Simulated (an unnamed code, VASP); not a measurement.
**One calculation of LiH, two programs**

POSCAR

```
LiH
1.0
    0.0000000000      2.1424227389      2.1424227389
    2.1424227389      0.0000000000      2.1424227389
    2.1424227389      2.1424227389      0.0000000000
Li H
1 1
Direct
    0.7500000000      0.7500000000      0.7500000000
    0.5000000000      0.5000000000      0.5000000000
```

The input INCAR.step1:

```
SYSTEM = LiH
ALGO     = Normal         ! electronic algorithm
EDIFF    = 1E-4           ! SCF threshold, eV
ENCUT    = 520            ! plane-wave cutoff, eV
GGA      = PE             ! functional
ISMEAR   = 0              ! smearing method
LASPH    = .True.         ! aspherical terms in the spheres
LCHARG   = .False.        ! write CHGCAR
LREAL    = .False.        ! projectors in reciprocal space
LWAVE    = .True.         ! write WAVECAR
NBANDS   = 9              ! bands
NELM     = 100            ! most SCF steps
PREC     = Accurate       ! precision mode
SIGMA    = 0.02           ! smearing width, eV
```

The input INCAR.step2:

```
SYSTEM = LiH
ALGO     = Normal         ! electronic algorithm
EDIFF    = 1E-7           ! SCF threshold, eV
ENCUT    = 520            ! plane-wave cutoff, eV
ISIF     = 2              ! what is computed and relaxed
ISMEAR   = 0              ! smearing method
ISTART   = 1            
LASPH    = .True.         ! aspherical terms in the spheres
LCHARG   = .False.        ! write CHGCAR
LMIXTAU  = .True.       
LREAL    = .False.        ! projectors in reciprocal space
LWAVE    = .False.        ! write WAVECAR
METAGGA  = R2SCAN         ! meta-GGA
NBANDS   = 9              ! bands
NELM     = 100            ! most SCF steps
PREC     = Accurate       ! precision mode
SIGMA    = 0.02           ! smearing width, eV
```

The input KPOINTS:

```
k-points
0
Gamma
  10 10 10
  0 0 0
```

Input for the unnamed code:

```yaml
crystal:
  lattice:
    - [0.0, 2.1424227389, 2.1424227389]
    - [2.1424227389, 0.0, 2.1424227389]
    - [2.1424227389, 2.1424227389, 0.0]
  atoms:
    - { symbol: Li, position: [0.75, 0.75, 0.75] }
    - { symbol: H, position: [0.5, 0.5, 0.5] }
basis:
  ecutwfc: 500
kpoints:
  mp_grid: { grid: [10, 10, 10] }
  band_path:
    path:
      - [[0.0, 0.0, 0.0], [-0.5, -0.5, 0.0], [-0.375, -0.375, 0.25]]
      - [[-0.375, 0.0, 0.375], [0.0, 0.0, 0.0], [0.0, 0.0, 0.5], [-0.5, -0.25, 0.25], [-0.5, -0.5, 0.0]]
    npoints: 14
hamiltonian:
  xc: r2scan
scf:
  occupations: { method: gaussian, width: 0.02 }
  n_extra_bands: 6
output:
  forces: true
  stress: true
  eigenvalues: true
  populations: true
  dos: { projected: true, de: 0.02, nscf_kmesh: { grid: [15, 15, 15] } }
  bader: true
  write_density: true
  write_potential: true
  elf: true
  volumetric_format: npy
```

Alike in both runs: task single point; functional r2SCAN; k mesh 10 × 10 × 10; occupations gaussian, width 0.02 eV; no spin polarisation.

|  | VASP | unnamed code |
| --- | --- | --- |
| version | VASP 6.6.1 | unnamed code |
| potentials or method | VASP PAW PBE potentials, release 64 (Li_sv, H) | scalar-relativistic, plane waves, PAW |
| plane-wave cutoff (eV) | 520 | 500 |
| valence electrons in the cell | 4 | 4 |

|  | VASP | unnamed code | unnamed code less VASP |
| --- | --- | --- | --- |
| gap on the k mesh at the Fermi level (eV) | 4.83 | 4.76 | -0.068 |
| least direct gap on the mesh (eV) | 5.86 | 5.81 | -0.051 |

VASP's potentials were made for PBE, not for r2SCAN.

Noted on VASP's run: the cutoff is under 1.25 times that of the potentials, so the pressure is a little rough.

Time and hardware:

|  | unnamed code | VASP |
| --- | --- | --- |
| wall time | 34 s | not given |
| run on | 1 thread | 1 core |
| processor | Intel Xeon at 2.5 GHz (Skylake/Cascade Lake) | Intel Xeon Platinum 8375C (Ice Lake) |
| launch command | `dft run input.yaml --threads 1 --pin off --max-ram 2560MiB --backend cpu --events-out ev --progress --plain --runs-dir out` | `mpirun -np 1 vasp_std > vasp.out` |

Each run was timed once on a host shared with other jobs, which can slow it. A run may also have computed things that aren't shown. The unnamed code was a development build. These times show the scale of the cost.
